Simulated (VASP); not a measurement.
Zn, 2 atoms in the cell. The structure is hexagonal, space group P6_3/mmc (No. 194). Conventional cell: a = 2.641 Å, b = 2.641 Å, c = 4.641 Å, α = 90.00°, β = 90.00°, γ = 120.00°. Zn (site symmetry -6m2) has 12 Zn at 2.64 to 2.78 Å within 3.5 Å. 

* Program: VASP 6.6.1
* Task: single point
* Functional: PBEsol
* Potentials or basis: VASP PAW PBE potentials, release 64 (Zn)
* Cutoff: 520 eV
* k mesh: 14 × 14 × 7
* Occupations: methfessel-paxton, width 0.1 eV
* Spin: no spin polarisation
* Dipole correction: no
* Further INCAR settings: ALGO = Normal; EDIFF = 1e-07; NBANDS = 19

Potentials or basis: VASP PAW PBE potentials, release 64 (Zn).

Command:

```bash
$ cat potpaw_PBE.64/Zn/POTCAR > POTCAR
$ mpirun -np 1 vasp_std > vasp.out
```

Hardware: 1 thread of Intel(R) Xeon(R) Platinum 8259CL CPU @ 2.50GHz (Skylake/Cascade Lake), with other jobs on the host.

Task: Estimate the wall time of this run.

Result: Wall time 44 s on 1 thread of Intel(R) Xeon(R) Platinum 8259CL CPU @ 2.50GHz (Skylake/Cascade Lake), with other jobs on the host, peak memory 0.16 GiB. Counts: scf iterations 13, k points 96.
